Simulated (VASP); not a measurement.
**BN: single point with B3LYP**

The system is BN.

```
CELL_PARAMETERS angstrom
4.11208 0.00000 0.00000
1.14102 2.22635 0.00000
2.97106 -0.81903 2.07022
ATOMIC_POSITIONS crystal
B 0.00005 0.00005 0.99995
N 0.66667 0.66667 0.33333
```

```yaml
Program: VASP 6.6.1
Task: single point
Functional: B3LYP
Potentials_or_basis: VASP PAW PBE potentials, release 64 (B, N)
Cutoff: 520 eV
k_mesh: 3 × 3 × 3
Occupations: gaussian, width 0.01 eV
Spin: no spin polarisation
```

```yaml
Pressure: 0.0 GPa
Largest_force: 0.010 eV/Å
Band_gap_on_the_k_mesh: 6.20 eV (least direct gap 6.42 eV)
```

Forces on the atoms (eV/Å):
```
B    0.005  0.007 -0.005
N   -0.005 -0.007  0.005
```

Stress tensor (GPa, compression positive):
```
 1.30 -1.25  0.85
-1.25 -0.48 -0.40
 0.85 -0.40 -0.80
```

Levels at points of the mesh, in eV from the valence-band top:
| k point | band 1 | band 2 | band 3 | band 4 | band 5 | band 6 | band 7 | band 8 |
| --- | --- | --- | --- | --- | --- | --- | --- | --- |
| (0.00, 0.00, 0.00) | -19.15 | -4.72 | -1.70 | -1.69 | 6.45 | 13.73 | 13.79 | 15.46 |

Wall time 30 s on 1 thread of AMD EPYC 7R43 64-Core Processor (Zen 3), with other jobs on the host, peak memory 0.11 GiB.

Caveat: the k points lie up to 1.01 Å⁻¹ apart; the PAW data sets were made with another functional, which shifts forces and pressure a little. A k mesh can miss the band edges.
